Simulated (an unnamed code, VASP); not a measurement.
## SnGeP6 in VASP and in the unnamed code

```
Sn Ge P
1.0
     7.80402    0.00000    0.00000
    -3.90201    6.75848    0.00000
     0.00000    0.00000    5.51096
Sn Ge P
1 1 6
Direct
  0.00000 0.00000 0.00000
  0.00000 0.00000 0.50000
  0.62694 0.00000 0.00000
  0.00000 0.62694 0.00000
  0.37306 0.37306 0.00000
  0.37306 0.00000 0.00000
  0.00000 0.37306 0.00000
  0.62694 0.62694 0.00000
```

Alike in both runs: functional PBE; k mesh 3 × 3 × 4; occupations gaussian, width 0.2 eV; no spin polarisation.

The unnamed code relaxed the structure, and its values are those at the end. VASP's run is a single point on that final structure, the one shown.

|  | VASP | unnamed code |
| --- | --- | --- |
| version | VASP 6.6.1 | unnamed code |
| potentials or method | VASP PAW PBE potentials, release 64 (Sn_d, Ge_d, P) | scalar-relativistic, plane waves, PAW |
| plane-wave cutoff (eV) | 520 | 420 |
| valence electrons in the cell | 58 | 58 |

|  | VASP | unnamed code | unnamed code less VASP |
| --- | --- | --- | --- |
| gap on the k mesh at the Fermi level (eV) | none | none | - |
| pressure (GPa) | 0.1 | 0.2 | +0.11 |
| rms of the force components (eV/Å) | 0.042 | 0.007 | -0.0346 |

A gap of «none» marks a metal or a gap that the smearing closes.

Cost of the runs:

- unnamed code: 86 s of wall time on 1 thread of an Intel Xeon Platinum 8259CL (Skylake/Cascade Lake), started by `dft run input.yaml --threads 1 --pin off --max-ram 2560MiB --backend cpu --events-out ev --progress --plain --runs-dir out`.

Each run was timed once on a host shared with other jobs, which can slow it. The unnamed code's time covers its whole relaxation, of 11 steps. The unnamed code was a development build.
